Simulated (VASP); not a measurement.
# SnSe in VASP: a series of runs

SnSe is run at these levels: LDA; tasks: single point.

All numbers are computed with VASP 6.6.1; they aren't measurements. Logs are shortened: lines on timing, memory, paths and dates and some standing lists are left out, and cuts for length are marked.

## Step 1: The cell of the first run

The cell holds a slab with vacuum, 4 atoms: a = 4.190 Å, b = 4.190 Å, c = 10.815 Å, α = 90.00°, β = 90.00°, γ = 90.00°.

## Step 2: Single point, LDA (strain +0.000 along x and y, -0.015 along z)

The input, INCAR:

```
SYSTEM = SnSe
  PREC = Accurate
  ENCUT = 520
  EDIFF = 1E-6
  ISMEAR = 0
  SIGMA = 0.05
  LREAL = .False.
  LASPH = .True.
  NELM = 60
  ALGO = Normal
  ISIF = 2
  LWAVE = .False.
  LCHARG = .False.
  NBANDS = 28
```

The input, KPOINTS:

```
Automatic mesh
0
Gamma
  6 6 4
  0 0 0
```

The input, POSCAR:

```
SnSe
1.0
    4.1898989384      0.0000000000      0.0000000000
    0.0000000000      4.1898989384      0.0000000000
    0.0000000000      0.0000000000     10.8149285598
Sn Se
2 2
Direct
    0.5000000000      0.0000000000      0.3781633345
    0.0000000000      0.5000000000      0.6218366655
    0.5000000000      0.0000000000      0.6217782147
    0.0000000000      0.5000000000      0.3782217853
```

Potentials or basis: VASP PAW LDA potentials, release 64 (Sn_d, Se).

Started as:

```
$ cat potpaw_LDA.64/Sn_d/POTCAR potpaw_LDA.64/Se/POTCAR > POTCAR
$ mpirun -np 1 vasp_std > vasp.out
```

OUTCAR:

```text
SYSTEM = SnSe
   PREC = Accurate
   ENCUT = 520
   EDIFF = 1E-6
   ISMEAR = 0
   LREAL = .False.
   LASPH = .True.
   NELM = 60
   ISIF = 2

 ion  position               nearest neighbor table
   1  0.500  0.000  0.378-   3 2.63   4 2.96   4 2.96   4 2.96   4 2.96
   2  0.000  0.500  0.622-   4 2.63   3 2.96   3 2.96   3 2.96   3 2.96
   3  0.500  0.000  0.622-   1 2.63   2 2.96   2 2.96   2 2.96   2 2.96
   4  0.000  0.500  0.378-   2 2.63   1 2.96   1 2.96   1 2.96   1 2.96

  LATTYP: Found a simple tetragonal cell.
 ALAT       =     4.1898989384
 C/A-ratio  =     2.5811907921

  Lattice vectors:

 A1 = (   4.1898989384,   0.0000000000,   0.0000000000)
 A2 = (   0.0000000000,   4.1898989384,   0.0000000000)
 A3 = (   0.0000000000,   0.0000000000,  10.8149285598)

Analysis of symmetry for initial positions (statically):
=====================================================================
 Subroutine PRICEL returns:
 Original cell was already a primitive cell.

 Routine SETGRP: Setting up the symmetry group for a
 simple tetragonal supercell.

 Subroutine GETGRP returns: Found 16 space group operations
 (whereof  8 operations were pure point group operations)
 out of a pool of 16 trial point group operations.

The static configuration has the point symmetry D_2d.
 The point group associated with its full space group is D_4h.

Analysis of symmetry for dynamics (positions and initial velocities):
=====================================================================
 Subroutine PRICEL returns:
 Original cell was already a primitive cell.

 Routine SETGRP: Setting up the symmetry group for a
 simple tetragonal supercell.

 Subroutine GETGRP returns: Found 16 space group operations
 (whereof  8 operations were pure point group operations)
 out of a pool of 16 trial point group operations.

The dynamic configuration has the point symmetry D_2d.
 The point group associated with its full space group is D_4h.

 Subroutine INISYM returns: Found 16 space group operations
 (whereof  8 operations are pure point group operations),
 and found     1 'primitive' translations

----------------------------------------------------------------------------------------

                                     Primitive cell

  volume of cell :     189.8588

  direct lattice vectors                    reciprocal lattice vectors
     4.189898938  0.000000000  0.000000000     0.238669241  0.000000000  0.000000000
     0.000000000  4.189898938  0.000000000     0.000000000  0.238669241  0.000000000
     0.000000000  0.000000000 10.814928560     0.000000000  0.000000000  0.092464781

  length of vectors
     4.189898938  4.189898938 10.814928560     0.238669241  0.238669241  0.092464781

  position of ions in fractional coordinates (direct lattice)
     0.500000000  0.000000000  0.378163335
     0.000000000  0.500000000  0.621836665
     0.500000000  0.000000000  0.621778215
     0.000000000  0.500000000  0.378221785

  ion indices of the primitive-cell ions
   primitive index   ion index
                 1           1
                 2           2
                 3           3
                 4           4

----------------------------------------------------------------------------------------

 KPOINTS: Automatic mesh

Automatic generation of k-mesh.
 Grid dimensions read from file:
 generate k-points for:    6    6    4

 Generating k-lattice:

  Cartesian coordinates                     Fractional coordinates (reciprocal lattice)
     0.039778207  0.000000000  0.000000000     0.166666667  0.000000000  0.000000000
     0.000000000  0.039778207  0.000000000     0.000000000  0.166666667  0.000000000
     0.000000000  0.000000000  0.023116195     0.000000000  0.000000000  0.250000000

  Length of vectors
     0.039778207  0.039778207  0.023116195

  Shift w.r.t. Gamma in fractional coordinates (k-lattice)
     0.000000000  0.000000000  0.000000000

 Subroutine IBZKPT returns following result:
 ===========================================

 Found     30 irreducible k-points:

 Following reciprocal coordinates:
            Coordinates               Weight
  0.000000  0.000000  0.000000      1.000000
  0.166667  0.000000  0.000000      4.000000
  0.333333  0.000000  0.000000      4.000000
  0.500000  0.000000  0.000000      2.000000
  0.166667  0.166667  0.000000      4.000000
  0.333333  0.166667  0.000000      8.000000
[... 16 lines left out ...]
  0.333333  0.000000  0.500000      4.000000
  0.500000  0.000000  0.500000      2.000000
 [... further k-points ...]
   k-points           NKPTS =     30   k-points in BZ     NKDIM =     30   number of bands    NBANDS=     28
   number of dos      NEDOS =    301   number of ions     NIONS =      4
   total plane-waves  NPLWV =  81920
   dimension x,y,z NGX =    32 NGY =   32 NGZ =   80
   dimension x,y,z NGXF=    64 NGYF=   64 NGZF=  160
   ions per type =               2   2
[... 32 lines left out ...]
     AMIX_MAG =   1.60;   BMIX_MAG =  1.00
  volume/ion in A,a.u.               =      47.46       320.31
  Fermi-wavevector in a.u.,A,eV,Ry     =   0.974132  1.840843 12.911025  0.948934
  Thomas-Fermi vector in A             =   2.104567
   LORBIT       =      0    0 simple, 1 ext, 2 COOP (PROOUT), +10 PAW based schemes
   GGA     = CA    functional components
   LHFCALC =     F    Hartree Fock is set to
   AEXX    =    0.0000 exact exchange contribution
   IVDW    =     0    specifies the selected vdW correction
   LEPSILON=     F    determine dielectric tensor
   LRPA    =     F    only Hartree local field effects (RPA)
 non-spin polarized calculation
 Gauss-broadening in eV      SIGMA  =   0.05
  energy-cutoff  :      520.00
  volume of cell :      189.86
 maximum number of plane-waves:      5140
 NGX is ok and might be reduce to    32

 number of electron      39.9999975 magnetization

 Free energy of the ion-electron system (eV)
  ---------------------------------------------------
  ext. energy  EPLUGINS =         0.00000000
  ---------------------------------------------------
  free energy    TOTEN  =       -18.48215734 eV

  energy without entropy =      -18.48215734  energy(sigma->0) =      -18.48215734

 E-fermi :   1.1464     XC(G=0):  -6.4140

 val. band max:        0.9254247373   @ k =   0.3333   0.0000   0.5000
 cond. band min:       2.3555210085   @ k =   0.3333   0.0000   0.5000
 fundamental gap:      1.4300962712
 Fermi energy:         1.1464358264

 k-point     1 :       0.0000    0.0000    0.0000
  band No.  band energies     occupation
      1     -20.1780      2.00000
      2     -20.1542      2.00000
      3     -20.1507      2.00000
      4     -20.1446      2.00000
      5     -20.1385      2.00000
      6     -20.1330      2.00000
[... 20 lines left out ...]
     27       6.4506      0.00000
     28       6.7021      0.00000

 k-point     2 :       0.1667    0.0000    0.0000
  band No.  band energies     occupation
      1     -20.1728      2.00000
      2     -20.1530      2.00000
      3     -20.1504      2.00000
      4     -20.1433      2.00000
      5     -20.1425      2.00000
      6     -20.1332      2.00000
[... 20 lines left out ...]
     27       6.1471      0.00000
     28       6.2680      0.00000

 k-point     3 :       0.3333    0.0000    0.0000
  band No.  band energies     occupation
      1     -20.1615      2.00000
      2     -20.1572      2.00000
      3     -20.1520      2.00000
      4     -20.1434      2.00000
      5     -20.1413      2.00000
      6     -20.1319      2.00000
[... 20 lines left out ...]
     27       5.7493      0.00000
     28       7.3718      0.00000

 k-point     4 :       0.5000    0.0000    0.0000
  band No.  band energies     occupation
      1     -20.1577      2.00000
      2     -20.1577      2.00000
      3     -20.1507      2.00000
      4     -20.1507      2.00000
      5     -20.1335      2.00000
      6     -20.1335      2.00000
[... 578 lines left out ...]
     27       6.0406      0.00000
     28       6.2712      0.00000

 k-point    23 :       0.3333    0.0000    0.5000
  band No.  band energies     occupation
      1     -20.1615      2.00000
      2     -20.1572      2.00000
      3     -20.1521      2.00000
      4     -20.1434      2.00000
      5     -20.1413      2.00000
      6     -20.1319      2.00000
[... 20 lines left out ...]
     27       6.4841      0.00000
     28       7.1061      0.00000

 k-point    24 :       0.5000    0.0000    0.5000
  band No.  band energies     occupation
      1     -20.1576      2.00000
      2     -20.1576      2.00000
      3     -20.1507      2.00000
      4     -20.1507      2.00000
      5     -20.1335      2.00000
      6     -20.1335      2.00000
[... 20 lines left out ...]
     27       7.2363      0.00000
     28       7.2363      0.00000

 [... further k-points ...]

------------------------ aborting loop because EDIFF is reached ----------------------------------------

  FORCE on cell =-STRESS in cart. coord.  units (eV):
  Direction    XX          YY          ZZ          XY          YZ          ZX
  --------------------------------------------------------------------------------------
  -------------------------------------------------------------------------------------
  Total        0.2553955      0.2553955      1.3017528      0.0000000      0.0000000      0.0000000
  in kB        2.1552273      2.1552273     10.9852101      0.0000000      0.0000000      0.0000000
  external PRESSURE =       5.0985549 kB  Pullay stress =       0.0000000 kB

 VOLUME and BASIS-vectors are now :
 -----------------------------------------------------------------------------
  energy-cutoff  :      520.00
  volume of cell :      189.86
      direct lattice vectors                 reciprocal lattice vectors
     4.189898938  0.000000000  0.000000000     0.238669241  0.000000000  0.000000000
     0.000000000  4.189898938  0.000000000     0.000000000  0.238669241  0.000000000
     0.000000000  0.000000000 10.814928560     0.000000000  0.000000000  0.092464781

 POSITION                                       TOTAL-FORCE (eV/Angst)
 -----------------------------------------------------------------------------------
      2.09495      0.00000      4.08981        -0.000000      0.000000     -0.259358
      0.00000      2.09495      6.72512         0.000000      0.000000      0.259358
      2.09495      0.00000      6.72449         0.000000      0.000000      0.244469
      0.00000      2.09495      4.09044         0.000000     -0.000000     -0.244469
 -----------------------------------------------------------------------------------
    total drift:                                0.000000      0.000000      0.000000

  FREE ENERGIE OF THE ION-ELECTRON SYSTEM (eV)
  ---------------------------------------------------
  free  energy   TOTEN  =       -18.4821573366 eV

  energy  without entropy=      -18.4821573366  energy(sigma->0) =      -18.48215734
```

It took 55 s on 1 thread of Intel Xeon 6975P-C (Granite Rapids), shared host; peak memory 0.3 GiB.

Results:

- Free energy: -18.4822 eV
- Largest force: 0.259 eV/Å
- Band gap on the k mesh: 1.43 eV

Forces in eV/Å, atoms in the order of the input:
```
Sn   0.000  0.000 -0.259
Sn   0.000  0.000  0.259
Se   0.000  0.000  0.244
Se   0.000  0.000 -0.244
```

Levels at points of the mesh, in eV from the valence-band top:
```
           k point  band 17  band 18  band 19  band 20  band 21  band 22  band 23  band 24
(0.00, 0.00, 0.00)    -3.35    -1.99    -1.99    -0.55     1.65     3.49     3.75     4.64
(0.50, 0.00, 0.00)    -1.72    -1.72    -0.17    -0.17     1.50     1.50     1.95     1.95
(0.50, 0.50, 0.00)    -3.64    -3.64    -1.86    -1.86     3.69     3.69     4.46     4.46
(0.00, 0.00, 0.50)    -3.35    -1.99    -1.99    -0.55     1.49     3.49     4.64     4.64
(0.50, 0.00, 0.50)    -1.72    -1.72    -0.17    -0.17     1.50     1.50     1.95     1.95
(0.50, 0.50, 0.50)    -3.64    -3.64    -1.86    -1.86     3.65     3.65     4.51     4.51
```

Caveat: the cell differs from its parent crystal (strain +0.000 along x and y, -0.015 along z); there is no dipole correction, which matters where the two faces differ; spin-orbit coupling is left out, which moves the levels of the heavy elements.

## Step 3: Single point, LDA (strain -0.015 along x and y, +0.015 along z)

The input, INCAR:

```
PREC = Accurate
ENCUT = 520
EDIFF = 1E-6
ISMEAR = 0
SIGMA = 0.05
LREAL = False
LASPH = True
NELM = 80
ALGO = Normal
ISIF = 2
LWAVE = False
LCHARG = False
GGA = CA
NBANDS = 28
```

The input, KPOINTS:

```
Automatic mesh
0
Gamma
  6 6 4
```

The input, POSCAR:

```
SnSe
1.0
    4.1270504543      0.0000000000      0.0000000000
    0.0000000000      4.1270504543      0.0000000000
    0.0000000000      0.0000000000     11.1443172468
Sn Se
2 2
Direct
    0.5000000000      0.0000000000      0.3781633345
    0.0000000000      0.5000000000      0.6218366655
    0.5000000000      0.0000000000      0.6217782147
    0.0000000000      0.5000000000      0.3782217853
```

Potentials or basis: VASP PAW LDA potentials, release 64 (Sn_d, Se).

Started as:

```
$ cat potpaw_LDA.64/Sn_d/POTCAR potpaw_LDA.64/Se/POTCAR > POTCAR
$ mpirun -np 1 vasp_std > vasp.out
```

Wall time 56 s (1 thread of Intel Xeon 6975P-C (Granite Rapids), shared host); peak memory 0.31 GiB.

Results (log left out):

| Property | Result |
| --- | --- |
| Free energy | -18.4648 eV |
| Largest force | 0.102 eV/Å |
| Band gap on the k mesh | 1.32 eV (least direct gap 1.48 eV) |

Forces on the atoms (eV/Å):
```
Sn   0.000  0.000  0.091
Sn   0.000  0.000 -0.091
Se   0.000  0.000 -0.102
Se   0.000  0.000  0.102
```

Levels at points of the mesh, in eV from the valence-band top:
```csv
k point,band 18,band 19,band 20,band 21,band 22,band 23
"(0.00, 0.00, 0.00)",-2.17,-2.17,-0.69,1.45,3.50,3.60
"(0.50, 0.00, 0.00)",-1.70,-0.01,-0.01,1.49,1.49,1.93
"(0.50, 0.50, 0.00)",-3.94,-1.93,-1.93,3.37,3.37,4.30
"(0.00, 0.00, 0.50)",-2.17,-2.17,-0.70,1.34,3.50,4.65
"(0.50, 0.00, 0.50)",-1.70,-0.02,-0.02,1.50,1.50,1.93
"(0.50, 0.50, 0.50)",-3.94,-1.93,-1.93,3.34,3.34,4.33
```

Caveat: the cell differs from its parent crystal (strain -0.015 along x and y, +0.015 along z); there is no dipole correction, which matters where the two faces differ; spin-orbit coupling is left out, which moves the levels of the heavy elements.

## Step 4: Single point, LDA (strain -0.015 along x and y, +0.030 along z)

The input, INCAR:

```
ALGO = Normal
EDIFF = 1E-6
ENCUT = 520
GGA = CA
ISIF = 2
ISMEAR = 0
LASPH = True
LCHARG = True
LELF = True
LREAL = False
LVHAR = True
LWAVE = False
NBANDS = 28
NELM = 80
PREC = Accurate
SIGMA = 0.05
```

The input, KPOINTS:

```
k-points
0
Gamma
  6 6 4
```

Edit POSCAR of step 3 so:

```diff
@@ -4,3 +4,3 @@
     0.0000000000      4.1270504543      0.0000000000
-    0.0000000000      0.0000000000     11.1443172468
+    0.0000000000      0.0000000000     11.3090115904
 Sn Se
```

Started as:

```
$ cat potpaw_LDA.64/Sn_d/POTCAR potpaw_LDA.64/Se/POTCAR > POTCAR
$ mpirun -np 1 vasp_std > vasp.out
```

Wall time 57 s (1 thread of Intel Xeon 6975P-C (Granite Rapids), shared host); peak memory 0.32 GiB.

It converged, with:

- Free energy: -18.4505 eV
- Largest force: 0.254 eV/Å
- Band gap on the k mesh: 1.25 eV (least direct gap 1.43 eV)

Forces on the atoms (eV/Å):
```
Sn   0.000  0.000  0.253
Sn   0.000  0.000 -0.253
Se   0.000  0.000 -0.254
Se   0.000  0.000  0.254
```

Levels at points of the mesh, in eV from the valence-band top:
```
           k point  band 17  band 18  band 19  band 20  band 21  band 22  band 23  band 24
(0.00, 0.00, 0.00)    -3.34    -2.21    -2.21    -0.77     1.38     3.52     3.54     4.96
(0.50, 0.00, 0.00)    -1.69    -1.69     0.00     0.00     1.43     1.43     1.90     1.90
(0.50, 0.50, 0.00)    -4.00    -4.00    -1.95    -1.95     3.21     3.21     4.25     4.25
(0.00, 0.00, 0.50)    -3.34    -2.21    -2.21    -0.78     1.28     3.52     4.51     4.60
(0.50, 0.00, 0.50)    -1.69    -1.69     0.00     0.00     1.43     1.43     1.90     1.90
(0.50, 0.50, 0.50)    -4.00    -4.00    -1.95    -1.95     3.19     3.19     4.28     4.28
```

Caveat: the cell differs from its parent crystal (strain -0.015 along x and y, +0.030 along z); there is no dipole correction, which matters where the two faces differ; spin-orbit coupling is left out, which moves the levels of the heavy elements.

## Step 5: Single point, LDA (strain +0.015 along x and y, -0.030 along z)

The input, INCAR:

```
SYSTEM = SnSe
ALGO = Normal ; EDIFF = 1E-7
ENCUT = 520 ; ISIF = 2
ISMEAR = 0 ; LASPH = .TRUE.
LCHARG = .FALSE. ; LREAL = .FALSE.
LWAVE = .FALSE. ; NBANDS = 28
NELM = 80 ; PREC = Accurate
SIGMA = 0.05
```

The input, KPOINTS:

```
k-points
0
G
  6 6 4
  0 0 0
```

The input, POSCAR:

```
SnSe
1.0
    4.2527474225      0.0000000000      0.0000000000
    0.0000000000      4.2527474225      0.0000000000
    0.0000000000      0.0000000000     10.6502342162
Sn Se
2 2
Direct
    0.5000000000      0.0000000000      0.3781633345
    0.0000000000      0.5000000000      0.6218366655
    0.5000000000      0.0000000000      0.6217782147
    0.0000000000      0.5000000000      0.3782217853
```

Started as:

```
$ cat potpaw_LDA.64/Sn_d/POTCAR potpaw_LDA.64/Se/POTCAR > POTCAR
$ mpirun -np 1 vasp_std > vasp.out
```

Wall time 54 s (1 thread of Intel Xeon 6975P-C (Granite Rapids), shared host); peak memory 0.31 GiB.

The run converged. Its results:

```
Free energy            : -18.4429 eV
Largest force          : 0.459 eV/Å
Band gap on the k mesh : 1.35 eV
```

Forces on the atoms (eV/Å):
```
Sn   0.000  0.000 -0.459
Sn   0.000  0.000  0.459
Se   0.000  0.000  0.452
Se   0.000  0.000 -0.452
```

Levels at points of the mesh, in eV from the valence-band top:
```tsv
k point	band 18	band 19	band 20	band 21	band 22	band 23
(0.00, 0.00, 0.00)	-1.81	-1.81	-0.46	1.86	3.55	3.90
(0.50, 0.00, 0.00)	-1.68	-0.25	-0.25	1.51	1.51	1.99
(0.50, 0.50, 0.00)	-3.35	-1.76	-1.76	3.90	3.90	4.62
(0.00, 0.00, 0.50)	-1.81	-1.81	-0.46	1.66	3.55	4.40
(0.50, 0.00, 0.50)	-1.68	-0.25	-0.25	1.51	1.51	1.99
(0.50, 0.50, 0.50)	-3.35	-1.76	-1.76	3.85	3.85	4.68
```

Caveat: the cell differs from its parent crystal (strain +0.015 along x and y, -0.030 along z); there is no dipole correction, which matters where the two faces differ; spin-orbit coupling is left out, which moves the levels of the heavy elements.

## Step 6: The runs side by side

```tsv
cell	gap on the mesh (eV)	largest force (eV/Å)
a = 4.190, b = 4.190, c = 10.815 Å, 4 atoms	1.43	0.26
a = 4.127, b = 4.127, c = 11.144 Å, 4 atoms	1.32	0.10
a = 4.127, b = 4.127, c = 11.309 Å, 4 atoms	1.25	0.25
a = 4.253, b = 4.253, c = 10.650 Å, 4 atoms	1.35	0.46
```

Alike in all rows: task single point; level LDA; potentials or basis VASP PAW LDA potentials, release 64 (Sn_d, Se); no spin polarisation; k mesh 6 × 6 × 4; cutoff (eV) 520; smearing gaussian 0.05 eV.

Caveats: there is no dipole correction, which matters where the two faces differ; spin-orbit coupling is left out, which moves the levels of the heavy elements.

Total energies depend on the potentials used, so only differences within one code and one set of settings carry meaning.
